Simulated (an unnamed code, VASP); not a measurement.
# One calculation of Cu, two programs

```
Cu
1.0
     1.35027    0.77958    1.74364
    -1.35027    0.77958    1.74364
     0.00000   -1.55915    1.74364
Cu
1
Direct
  0.00000 0.00000 0.00000
```

Alike in both runs: task relaxation of cell and atoms; functional PBEsol; k mesh 9 × 9 × 9; occupations gaussian, width 0.1 eV; no spin polarisation.

|  | VASP | unnamed code |
| --- | --- | --- |
| version | VASP 6.6.1 | unnamed code |
| potentials or method | VASP PAW PBE potentials, release 64 (Cu), cutoff 600 eV | scalar-relativistic, plane waves, PAW |
| valence electrons in the cell | 11 | 19 |

```csv
,VASP,unnamed code,unnamed code less VASP
"gap on the k mesh at the Fermi level, each at its own relaxed structure (eV)",none,none,-
relaxed volume (Å³/atom),11.36,11.32,-0.037
relaxed cell length with the largest relative difference (Å),2.522,2.519,-0.0024
```

VASP's potentials were made for PBE, not for PBEsol. A gap of «none» marks a metal or a gap that the smearing closes. VASP's potentials hold 11 valence electrons a cell and the unnamed code's 19, so a difference there can come from the potentials and not from the codes.
